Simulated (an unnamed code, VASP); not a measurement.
Nb: VASP beside the unnamed code

INCAR

```
PREC     = Accurate       # precision mode
ENCUT    = 500            # plane-wave cutoff, eV
EDIFF    = 1E-7           # SCF threshold, eV
ISMEAR   = -1             # smearing method
SIGMA    = 0.05           # smearing width, eV
LREAL    = F              # projectors in reciprocal space
LASPH    = T              # aspherical terms in the spheres
NELM     = 120            # most SCF steps
ALGO     = Normal         # electronic algorithm
ISIF     = 3              # what is computed and relaxed
LWAVE    = F              # write WAVECAR
LCHARG   = F              # write CHGCAR
GGA      = B5             # functional
ALDAX    = 1.0          
AGGAX    = 1.0          
AGGAC    = 1.0          
ALDAC    = 0.0          
IVDW     = 13             # dispersion correction
VDW_S6   = 1.0          
VDW_S8   = 2.34076671   
VDW_A1   = 0.44488865   
VDW_A2   = 4.0933009    
IBRION   = 2              # ionic algorithm
NSW      = 80             # ionic steps
EDIFFG   = -0.02          # ionic threshold
GGA_COMPAT= F            
NELMIN   = 4
```

KPOINTS

```
Automatic mesh
0
Gamma
  11 11 11
```

Contents of POSCAR:

```
Nb
1.0
   -1.6639500000      1.6639500000      1.6639500000
    1.6639500000     -1.6639500000      1.6639500000
    1.6639500000      1.6639500000     -1.6639500000
Nb
1
Direct
    0.0000000000      0.0000000000      0.0000000000
```

File input.yaml:

```yaml
crystal:
  lattice:
    - [-1.66395, 1.66395, 1.66395]
    - [1.66395, -1.66395, 1.66395]
    - [1.66395, 1.66395, -1.66395]
  atoms:
    - { symbol: Nb, position: [0.0, 0.0, 0.0] }
kpoints:
  mp_grid: { grid: [11, 11, 11] }
scf:
  occupations: { method: fermi_dirac, width: 0.05 }
hamiltonian:
  xc: blyp
  dispersion: d4
  pseudopotentials: { kind: all_electron, lapw: { basis_error: 0.001 } }
output:
  forces: true
  stress: true
relax:
  f_tol: 0.02
  max_steps: 60
  cell: {}
```

Alike in both runs: task relaxation of cell and atoms; functional BLYP; dispersion D4; k mesh 11 × 11 × 11; occupations fermi-dirac, width 0.05 eV; no spin polarisation.

|  | VASP | unnamed code |
| --- | --- | --- |
| version | VASP 6.6.1 | unnamed code |
| potentials or method | VASP PAW PBE potentials, release 64 (Nb_sv), cutoff 500 eV | all-electron LAPW, scalar-relativistic |

|  | VASP | unnamed code | unnamed code less VASP |
| --- | --- | --- | --- |
| relaxed volume (Å³/atom) | 18.27 | 18.28 | +0.016 |
| relaxed length of the cell vector where the two differ most in proportion (Å) | 2.874 | 2.874 | +0.0008 |

VASP's potentials were made for PBE, not for BLYP. The unnamed code ran all-electron here, and VASP with PAW potentials.

Time and hardware:

|  | VASP | unnamed code |
| --- | --- | --- |
| wall time | not given | 12 s |
| run on | 1 core | 1 thread |
| processor | Intel Xeon 8259CL | Arm Neoverse V1 |
| launch command | `mpirun -np 1 vasp_std > vasp.out` | `dft run input.yaml --threads 1 --pin off --max-ram 3072MiB --backend cpu --events-out ev --progress --plain --runs-dir out` |

Each time is that of a single run on a host shared with other jobs, which can slow it. The unnamed code's time covers its whole relaxation, of 4 steps. The unnamed code was a development build. These times show the scale of the cost.
